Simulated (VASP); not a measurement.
Set up this calculation in VASP 6.6.1, as the native input.

```
Task                   : single point
Functional             : PBEsol
Potentials or basis    : VASP PAW PBE potentials, release 64 (W_sv, S)
Cutoff                 : 500 eV
k mesh                 : 10 × 10 × 2
Occupations            : fermi-dirac, width 0.1 eV
Spin                   : no spin polarisation
Dipole correction      : no
Further INCAR settings : ALGO = Normal; EDIFF = 1e-06; NBANDS = 20
```

The structure of WS2 lies in POSCAR:

```
WS2
1.0
    3.1621534502      0.0000000000      0.0000000000
   -1.5810767251      2.7385060196      0.0000000000
    0.0000000000      0.0000000000     16.8368142903
W S
1 2
Direct
    0.3333333333      0.6666666667      0.0000000000
    0.6666666667      0.3333333333      0.9080000000
    0.6666666667      0.3333333333      0.0920000000
```

One way to write it, as run:

INCAR

```
  PREC = Accurate
  ENCUT = 500
  EDIFF = 1E-6
  ISMEAR = -1
  SIGMA = 0.1
  LREAL = F
  LASPH = T
  NELM = 120
  ALGO = Normal
  ISIF = 2
  LWAVE = F
  LCHARG = F
  GGA = PS
  NBANDS = 20
  GGA_COMPAT = F
```

KPOINTS

```
Automatic mesh
0
Gamma
  10 10 2
```

Potentials or basis: VASP PAW PBE potentials, release 64 (W_sv, S).

The run is started by

```console
$ cat potpaw_PBE.64/W_sv/POTCAR potpaw_PBE.64/S/POTCAR > POTCAR
$ mpirun -np 1 vasp_std > vasp.out
```

It gave:

- Largest force: 0.267 eV/Å
- Band gap on the k mesh: 2.05 eV (least direct gap 2.21 eV)

Caveat: there is no dipole correction, which matters where the two faces differ; the PAW data sets were made with another functional, which shifts forces and pressure a little; spin-orbit coupling is left out, which moves the levels of the heavy elements.

It took 2.6 min on 1 thread of Intel Xeon 8481C, on a shared host, peak memory 0.28 GiB.
